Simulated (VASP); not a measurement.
# IrPt (R-3m) in VASP: notebook

The runs below take IrPt through single point, with LDA.

All numbers are computed with VASP 6.6.1; they aren't measurements. Logs are shortened: lines on timing, memory, paths and dates and some standing lists are left out, and cuts for length are marked.

## (1) The cell of the first run

The structure is trigonal, space group R-3m (No. 166). The conventional cell has a = 2.785 Å, b = 2.785 Å, c = 13.499 Å, α = 90.00°, β = 90.00°, γ = 120.00°. Within 3.6 Å of Ir (site symmetry -3m) lie 6 Pt at 2.77 Å and 6 Ir at 2.78 Å. Pt (site symmetry -3m) has 6 Ir at 2.77 Å and 6 Pt at 2.78 Å within 3.6 Å.

## (2) Single point, LDA

File INCAR:

```
SYSTEM = IrPt
PREC     = Accurate       ! precision mode
ENCUT    = 500            ! plane-wave cutoff, eV
EDIFF    = 1E-6           ! SCF threshold, eV
ISMEAR   = -1             ! smearing method
SIGMA    = 0.05           ! smearing width, eV
LREAL    = .FALSE.        ! projectors in reciprocal space
LASPH    = .TRUE.         ! aspherical terms in the spheres
NELM     = 120            ! most SCF steps
ALGO     = Normal         ! electronic algorithm
ISIF     = 2              ! what is computed and relaxed
LWAVE    = .FALSE.        ! write WAVECAR
LCHARG   = .FALSE.        ! write CHGCAR
GGA      = CA             ! functional
NBANDS   = 16             ! bands
GGA_COMPAT= .FALSE.
```

File KPOINTS:

```
Automatic mesh
0
G
  14 14 14
  0 0 0
```

File POSCAR:

```
IrPt
1.0
    1.3924250000      0.8039170000      4.4996970000
   -1.3924250000      0.8039170000      4.4996970000
    0.0000000000     -1.6078340000      4.4996970000
Ir Pt
1 1
Direct
    0.0000000000      0.0000000000      0.0000000000
    0.5000000000      0.5000000000      0.5000000000
```

Potentials or basis: VASP PAW LDA potentials, release 64 (Ir, Pt).

On the command line:

```console
> cat potpaw_LDA.64/Ir/POTCAR potpaw_LDA.64/Pt/POTCAR > POTCAR
> mpirun -np 1 vasp_std > vasp.out
```

OUTCAR:

```text
SYSTEM = IrPt
   PREC = Accurate
   ENCUT = 500
   EDIFF = 1E-6
   ISMEAR = -1
   LREAL = .FALSE.
   LASPH = .TRUE.
   NELM = 120
   ISIF = 2
   GGA = CA

 ion  position               nearest neighbor table
   1  0.000  0.000  0.000-   2 2.77   2 2.77   2 2.77   2 2.77   2 2.77   2 2.77
   2  0.500  0.500  0.500-   1 2.77   1 2.77   1 2.77   1 2.77   1 2.77   1 2.77

  LATTYP: Found a trigonal (rhomboedric) cell.
 ALAT       =     4.7783263823
 COS(alpha) =     0.8301670170

  Lattice vectors:

 A1 = (   1.3924250000,   0.8039170000,   4.4996970000)
 A2 = (  -1.3924250000,   0.8039170000,   4.4996970000)
 A3 = (   0.0000000000,  -1.6078340000,   4.4996970000)

Analysis of symmetry for initial positions (statically):
=====================================================================
 Subroutine PRICEL returns:
 Original cell was already a primitive cell.

 Routine SETGRP: Setting up the symmetry group for a
 trigonal (rhombohedral) supercell.

 Subroutine GETGRP returns: Found 12 space group operations
 (whereof 12 operations were pure point group operations)
 out of a pool of 12 trial point group operations.

The static configuration has the point symmetry D_3d.

Analysis of symmetry for dynamics (positions and initial velocities):
=====================================================================
 Subroutine PRICEL returns:
 Original cell was already a primitive cell.

 Routine SETGRP: Setting up the symmetry group for a
 trigonal (rhombohedral) supercell.

 Subroutine GETGRP returns: Found 12 space group operations
 (whereof 12 operations were pure point group operations)
 out of a pool of 12 trial point group operations.

The dynamic configuration has the point symmetry D_3d.

 Subroutine INISYM returns: Found 12 space group operations
 (whereof 12 operations are pure point group operations),
 and found     1 'primitive' translations

----------------------------------------------------------------------------------------

                                     Primitive cell

  volume of cell :      30.2216

  direct lattice vectors                    reciprocal lattice vectors
     1.392425000  0.803917000  4.499697000     0.359085768  0.207318251  0.074079062
    -1.392425000  0.803917000  4.499697000    -0.359085768  0.207318251  0.074079062
     0.000000000 -1.607834000  4.499697000     0.000000000 -0.414636503  0.074079062
[... 76 lines left out ...]
   ISTART =      0    job   : 0-new  1-cont  2-samecut
   ICHARG =      2    charge: 1-file 2-atom 10-const
   ISPIN  =      1    spin polarized calculation?
   LNONCOLLINEAR =      F non collinear calculations
   LSORBIT =      F    spin-orbit coupling
   LASPH  =      T    aspherical Exc in radial PAW
   ENCUT  =  500.0 eV  36.75 Ry    6.06 a.u.   8.71  8.71  8.71*2*pi/ulx,y,z
   NELM   =    120;   NELMIN=  2; NELMDL= -5     # of ELM steps
   EDIFF  = 0.1E-05   stopping-criterion for ELM
   LREAL  =      F    real-space projection
   EDIFFG = 0.1E-04   stopping-criterion for IOM
   NSW    =      0    number of steps for IOM
   IBRION =     -1    ionic relax: 0-MD 1-quasi-New 2-CG
   NFREE  =      0    steps in history (QN), initial steepest desc. (CG)
   ISIF   =      2    stress and relaxation
   ISYM   =      2    0-nonsym 1-usesym 2-fastsym
   POTIM  = 0.5000    time-step for ionic-motion
   TEBEG  =    0.0;   TEEND  =   0.0 temperature during run
   PSTRESS=    0.0 pullay stress
   NELECT =      19.0000    total number of electrons
   NUPDOWN=      -1.0000    fix difference up-down
   EMIN   =  10.00;   EMAX   =-10.00  energy-range for DOS
   EFERMI =   0.00;   METHOD = LEGACY
   ISMEAR =    -1;   SIGMA  =   0.05  broadening in eV -4-tet -1-fermi 0-gaus
   EFERMI_NEDOS =   21; number of points for ismear=-14 and -15
   IALGO  =     38    algorithm
   IMIX   =      4    mixing-type and parameters
     AMIX     =   0.40;   BMIX     =  1.00
     AMIX_MAG =   1.60;   BMIX_MAG =  1.00
  volume/ion in A,a.u.               =      15.11       101.97
  Fermi-wavevector in a.u.,A,eV,Ry     =   1.402448  2.650243 26.760770  1.966861
  Thomas-Fermi vector in A             =   2.525209
   LORBIT       =      0    0 simple, 1 ext, 2 COOP (PROOUT), +10 PAW based schemes
   GGA     = CA    functional components
   LHFCALC =     F    Hartree Fock is set to
   AEXX    =    0.0000 exact exchange contribution
   IVDW    =     0    specifies the selected vdW correction
   LEPSILON=     F    determine dielectric tensor
   LRPA    =     F    only Hartree local field effects (RPA)
 non-spin polarized calculation
  energy-cutoff  :      500.00
  volume of cell :       30.22
 maximum number of plane-waves:       780
   NGX = 17   NGY = 17   NGZ = 17

 number of electron      19.0000001 magnetization

 Free energy of the ion-electron system (eV)
  ---------------------------------------------------
  ext. energy  EPLUGINS =         0.00000000
  ---------------------------------------------------
  free energy    TOTEN  =       -17.59788902 eV

  energy without entropy =      -17.57273040  energy(sigma->0) =      -17.58530971

 E-fermi :  10.1766     XC(G=0): -13.7200

 val. band max:       10.1747748274   @ k =   0.2857   0.1429   0.0000
 cond. band min:      10.1774365947   @ k =  -0.2143   0.1429  -0.0000
 fundamental gap:      0.0026617673
 Fermi energy:        10.1766351108

 k-point     1 :       0.0000    0.0000    0.0000
  band No.  band energies     occupation
      1      -0.1782      2.00000
      2       2.7720      2.00000
      3       6.2016      2.00000
      4       6.2016      2.00000
      5       6.5430      2.00000
      6       6.5486      2.00000
[... 433 lines left out ...]
      3       5.2345      2.00000
      4       5.5040      2.00000
      5       6.2084      2.00000
      6       6.7694      2.00000
[... 8 lines left out ...]
     15      24.8812      0.00000
     16      25.5205      0.00000

 [... further k-points ...]
[... 5 lines left out ...]
  --------------------------------------------------------------------------------------
  -------------------------------------------------------------------------------------
  Total       -2.9704813     -2.9704817     -3.0433101      0.0000000      0.0000000      0.0000000
  in kB     -157.4779885   -157.4780087   -161.3389560      0.0000000      0.0000000      0.0000000
  external PRESSURE =    -158.7649844 kB  Pullay stress =       0.0000000 kB

 VOLUME and BASIS-vectors are now :
 -----------------------------------------------------------------------------
  energy-cutoff  :      500.00
  volume of cell :       30.22
      direct lattice vectors                 reciprocal lattice vectors
     1.392425000  0.803917000  4.499697000     0.359085768  0.207318251  0.074079062
    -1.392425000  0.803917000  4.499697000    -0.359085768  0.207318251  0.074079062
     0.000000000 -1.607834000  4.499697000     0.000000000 -0.414636503  0.074079062

 POSITION                                       TOTAL-FORCE (eV/Angst)
 -----------------------------------------------------------------------------------
      0.00000      0.00000      0.00000        -0.000000     -0.000000     -0.000000
      0.00000      0.00000      6.74955         0.000000      0.000000      0.000000
 -----------------------------------------------------------------------------------
    total drift:                                0.000000     -0.000000      0.000000

  FREE ENERGIE OF THE ION-ELECTRON SYSTEM (eV)
  ---------------------------------------------------
  free  energy   TOTEN  =       -17.5978890228 eV

  energy  without entropy=      -17.5727304023  energy(sigma->0) =      -17.58530971
```

stdout:

```text
POSCAR found type information on POSCAR IrPt
 POSCAR found :  2 types and       2 ions
 scaLAPACK will be used
 LDA part: xc-table for (Slater(with rela. corr.)+CA(PZ))
 , standard interpolation
 POSCAR, INCAR and KPOINTS ok, starting setup
 FFT: planning ... GRIDC
 FFT: planning ... GRID_SOFT
 FFT: planning ... GRID
 WAVECAR not read
 entering main loop
```

It took 3.4 min on 1 thread of Intel Xeon (Emerald Rapids), shared host; peak memory 0.29 GiB.

What came out:

| Quantity | Value |
| --- | --- |
| Free energy | -17.5979 eV |
| Pressure | -15.9 GPa |
| Band gap on the k mesh | zero (an odd number of electrons rules out a gap without spin polarisation) |

Stress tensor (GPa, compression positive):
```
-15.75   0.00   0.00
  0.00 -15.75   0.00
  0.00   0.00 -16.13
```

Levels at points of the mesh, in eV from the Fermi level:
```csv
k point,band 6,band 7,band 8,band 9,band 10,band 11,band 12,band 13,band 14,band 15
"(0.00, 0.00, 0.00)",-3.63,-3.63,-1.42,-1.42,-0.46,0.49,0.49,6.33,13.98,14.51
"(0.50, 0.00, 0.00)",-3.25,-2.54,-1.62,-0.08,1.05,2.89,3.64,7.30,7.80,14.21
"(0.50, 0.50, 0.00)",-0.57,-0.13,0.26,0.58,0.97,1.15,1.73,6.13,9.23,11.18
"(0.50, 0.50, 0.50)",-3.62,-2.95,-2.95,-1.81,-1.81,-0.76,-0.76,13.40,13.61,16.43
```

Caveat: the cell stands under tension; spin-orbit coupling is left out, which moves the levels of the heavy elements.

## (3) Single point, LDA

File INCAR:

```
PREC = Accurate
ENCUT = 500
EDIFF = 1E-6
ISMEAR = -1
SIGMA = 0.05
LREAL = F
LASPH = T
NELM = 120
ALGO = Normal
ISIF = 2
LWAVE = F
LCHARG = F
GGA = CA
NBANDS = 16
GGA_COMPAT = F
```

File KPOINTS:

```
regular mesh
0
Gamma
  14 14 14
```

POSCAR is that of step 2.

Potentials or basis: VASP PAW LDA potentials, release 64 (Ir, Pt).

On the command line:

```console
> cat potpaw_LDA.64/Ir/POTCAR potpaw_LDA.64/Pt/POTCAR > POTCAR
> mpirun -np 1 vasp_std > vasp.out
```

It took 4 min on 1 thread of Intel Xeon (Emerald Rapids), shared host; peak memory 0.3 GiB.

Results (log left out):

```
Free energy            : -17.5979 eV
Pressure               : -15.9 GPa
Band gap on the k mesh : zero (an odd number of electrons rules out a gap without spin polarisation)
```

Stress tensor (GPa, compression positive):
```
-15.75   0.00   0.00
  0.00 -15.75   0.00
  0.00   0.00 -16.13
```

Levels at points of the mesh, in eV from the Fermi level:
| k point | band 7 | band 8 | band 9 | band 10 | band 11 | band 12 | band 13 | band 14 |
| --- | --- | --- | --- | --- | --- | --- | --- | --- |
| (0.00, 0.00, 0.00) | -3.63 | -1.42 | -1.42 | -0.46 | 0.49 | 0.49 | 6.33 | 13.98 |
| (0.50, 0.00, 0.00) | -2.54 | -1.62 | -0.08 | 1.05 | 2.89 | 3.64 | 7.30 | 7.80 |
| (0.50, 0.50, 0.00) | -0.13 | 0.26 | 0.58 | 0.97 | 1.15 | 1.73 | 6.13 | 9.23 |
| (0.50, 0.50, 0.50) | -2.95 | -2.95 | -1.81 | -1.81 | -0.76 | -0.76 | 13.40 | 13.61 |

Caveat: the cell stands under tension; spin-orbit coupling is left out, which moves the levels of the heavy elements.
